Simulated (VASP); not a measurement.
Set up this calculation in VASP 6.6.1, as the native input.

```
Task                   : single point
Functional             : PBE
Potentials or basis    : VASP PAW PBE potentials, release 64 (Nb_sv, Pt, Pd)
Cutoff                 : 400 eV
k mesh                 : 3 × 4 × 2
Occupations            : methfessel-paxton, width 0.15 eV
Spin                   : no spin polarisation
Dipole correction      : no
Further INCAR settings : ALGO = Normal; EDIFF = 1e-06; NBANDS = 53
```

The structure of Nb2Pd5Pt lies in POSCAR:

```
Nb2Pd5Pt
1.0
   -1.8741110000      2.0219840000      4.1083650000
    3.9165430000      0.0492320000      0.0586190000
    1.9725750000      5.9466670000     -4.0011840000
Nb Pt Pd
2 1 5
Direct
    0.9764318691      0.9594627139      0.9875932376
    0.4937942408      0.0002149887      0.4823351234
    0.1554540656      0.2884809106      0.6378973086
    0.6319749204      0.2293325577      0.1380811002
    0.3562022006      0.7684712473      0.8730612414
    0.8764299702      0.7499519964      0.3784316469
    0.2445271025      0.4637152145      0.2515865583
    0.7378528643      0.5016026079      0.7484090524
```

The input as run:

INCAR

```
SYSTEM = Nb2Pd5Pt
PREC = Accurate ; ENCUT = 400
EDIFF = 1E-6 ; ISMEAR = 1
SIGMA = 0.15 ; LREAL = .FALSE.
LASPH = .TRUE. ; NELM = 120
ALGO = Normal ; ISIF = 2
LWAVE = .FALSE. ; LCHARG = .FALSE.
GGA = PE ; NBANDS = 53
GGA_COMPAT = .FALSE.
```

KPOINTS

```
Automatic mesh
0
G
  3 4 2
  0 0 0
```

Potentials or basis: VASP PAW PBE potentials, release 64 (Nb_sv, Pt, Pd).

Launch:

```console
$ cat potpaw_PBE.64/Nb_sv/POTCAR potpaw_PBE.64/Pt/POTCAR potpaw_PBE.64/Pd/POTCAR > POTCAR
$ mpirun -np 1 vasp_std > vasp.out
```

It gave:

| Item | Value |
| --- | --- |
| Pressure | -2.1 GPa |
| Largest force | 1.877 eV/Å |
| Band gap on the k mesh | zero (bands 43 and 44 overlap by 0.50 eV) |

Caveat: the k points lie up to 0.46 Å⁻¹ apart, too coarse for converged energies and pressures of a metal; spin-orbit coupling is left out, which moves the levels of the heavy elements; forces of over 1 eV/Å act on the atoms, so gaps and moduli don't describe the material at rest.

It took 100 s on 1 thread of Intel(R) Xeon(R) Processor (Emerald Rapids) (shared host), peak memory 0.23 GiB.
